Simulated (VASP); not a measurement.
A run of VASP 6.6.1 is set up as follows.

The input INCAR:

```
SYSTEM = CdI2
PREC = Accurate
ENCUT = 500
EDIFF = 1E-6
ISMEAR = 0
SIGMA = 0.01
LREAL = .FALSE.
LASPH = .TRUE.
NELM = 120
ALGO = Normal
ISIF = 2
LWAVE = .FALSE.
LCHARG = .FALSE.
GGA = PS
NBANDS = 20
GGA_COMPAT = .FALSE.
```

Contents of KPOINTS:

```
regular mesh
0
G
  6 6 4
  0 0 0
```

Contents of POSCAR:

```
CdI2
1.0
    4.2206085205      0.0000000000      0.0000000000
   -2.1103042603      3.6551541982      0.0000000000
    0.0000000000      0.0000000000      6.9760122629
Cd I
1 2
Direct
    0.0000000000      0.0000000000      0.0000000000
    0.3333333333      0.6666666667      0.2442538740
    0.6666666667      0.3333333333      0.7557461260
```

Potentials or basis: VASP PAW PBE potentials, release 64 (Cd, I).

Launch:

```console
$ cat potpaw_PBE.64/Cd/POTCAR potpaw_PBE.64/I/POTCAR > POTCAR
$ mpirun -np 1 vasp_std > vasp.out
```

What does it give for the pressure?

0.1 GPa.

Estimate the band gap on the k mesh.

2.32 eV (least direct gap 2.56 eV).

What does it give for the largest force?

0.026 eV/Å.

Forces on the atoms (eV/Å):
```
Cd   0.000  0.000  0.000
I    0.000  0.000  0.026
I    0.000  0.000 -0.026
```

Caveat: the PAW data sets were made with another functional, which shifts forces and pressure a little; spin-orbit coupling is left out, which moves the levels of the heavy elements; this functional lacks dispersion, which binds layers or chains, so the pressure and a relaxed spacing across them are unreliable. As with any semilocal functional, this PBEsol gap is likely too small.

The PBEsol single point behind this (3 atoms in its input) needed 48 s (wall time) on one MPI rank of Intel Xeon 8259CL. The host was shared, so the time is rough.
